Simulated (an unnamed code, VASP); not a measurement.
One calculation of HfS2, two programs

POSCAR

```
HfS2
1.0
    3.5213870797      0.0000000000      0.0000000000
   -1.7606935398      3.0496106676      0.0000000000
    0.0000000000      0.0000000000      5.9501995588
Hf S
1 2
Direct
    0.0000000000      0.0000000000      0.0000000000
    0.3333333333      0.6666666667      0.2496609635
    0.6666666667      0.3333333333      0.7503390365
```

File INCAR.step1:

```
PREC     = Accurate       # precision mode
ENCUT    = 400            # plane-wave cutoff, eV
EDIFF    = 1E-5           # SCF threshold, eV
ISMEAR   = 0              # smearing method
SIGMA    = 0.01           # smearing width, eV
LREAL    = F              # projectors in reciprocal space
LASPH    = T              # aspherical terms in the spheres
NELM     = 120            # most SCF steps
ALGO     = Normal         # electronic algorithm
ISIF     = 2              # what is computed and relaxed
LWAVE    = T              # write WAVECAR
NBANDS   = 18             # bands
GGA      = PE             # functional
GGA_COMPAT= F
```

INCAR.step2

```
PREC     = Accurate       # precision mode
ENCUT    = 400            # plane-wave cutoff, eV
EDIFF    = 1E-6           # SCF threshold, eV
ISMEAR   = 0              # smearing method
SIGMA    = 0.01           # smearing width, eV
LREAL    = F              # projectors in reciprocal space
LASPH    = T              # aspherical terms in the spheres
NELM     = 120            # most SCF steps
ALGO     = Normal         # electronic algorithm
ISIF     = 2              # what is computed and relaxed
LWAVE    = F              # write WAVECAR
LCHARG   = T              # write CHGCAR
GGA      = PE             # functional
LHFCALC  = T              # exact exchange
HFSCREEN = 0.2079         # screening, 1/A
PRECFOCK = Normal       
LELF     = T              # ELF
LVHAR    = T            
NBANDS   = 18             # bands
ISTART   = 1            
GGA_COMPAT= F
```

The input KPOINTS:

```
Automatic mesh
0
Gamma
  6 6 4
```

Input for the unnamed code:

```yaml
crystal:
  lattice:
    - [3.5213870797, 0.0, 0.0]
    - [-1.7606935398, 3.0496106676, 0.0]
    - [0.0, 0.0, 5.9501995588]
  atoms:
    - { symbol: Hf, position: [0.0, 0.0, 0.0] }
    - { symbol: S, position: [0.3333333333, 0.6666666667, 0.2496609635] }
    - { symbol: S, position: [0.6666666667, 0.3333333333, 0.7503390365] }
kpoints:
  mp_grid: { grid: [6, 6, 4] }
  band_path:
    path:
      - [0.0, 0.0, 0.0]
      - [0.5, 0.0, 0.0]
      - [0.3333333333, 0.3333333333, 0.0]
      - [0.0, 0.0, 0.5]
      - [0.5, 0.0, 0.5]
      - [0.3333333333, 0.3333333333, 0.5]
      - [0.0, 0.25, 0.25]
      - [0.0, 0.5, 0.5]
    npoints: 1
hamiltonian:
  xc: hse06
scf:
  occupations: { method: fixed }
  n_extra_bands: 4
output:
  forces: true
  stress: true
  eigenvalues: true
  write_density: true
  write_potential: true
  elf: true
  volumetric_format: npy
```

Change from the starting cell: epitaxial_xy strain -3.0%.

Alike in both runs: task single point; functional HSE06; k mesh 6 × 6 × 4; no spin polarisation.

|  | VASP | unnamed code |
| --- | --- | --- |
| version | VASP 6.6.1 | unnamed code |
| potentials or method | VASP PAW PBE potentials, release 64 (Hf_pv, S) | plane waves, PAW |
| plane-wave cutoff (eV) | 400 | 420 |
| occupations | gaussian, width 0.01 eV | fixed |
| valence electrons in the cell | 22 | 38 |

|  | VASP | unnamed code | unnamed code less VASP |
| --- | --- | --- | --- |
| gap on the k mesh at the Fermi level (eV) | 1.47 | 1.48 | +0.016 |
| pressure (GPa) | 3.9 | 5.3 | +1.45 |
| traceless stress, the component that is largest in VASP (GPa) | -3.57 | -3.78 | -0.214 |
| rms of the force components (eV/Å) | 0.099 | 0.028 | -0.0716 |

Atom by atom the forces differ by 0.072 eV/Å (rms over components). VASP's potentials hold 22 valence electrons a cell and the unnamed code's 38, so a difference there can come from the potentials and not from the codes. The unnamed code's warnings: stress exchange threshold loose, stress scf threshold loose.

Spin-orbit coupling is off throughout.

Time and hardware:

- unnamed code: 29 s of wall time on 1 NVIDIA H100 GPU, with 2 threads of an AMD EPYC 7R13 (Zen 3).

Each run was timed once on a shared host, so it is rough. A time includes anything else that the run computed. The unnamed code was a development build.
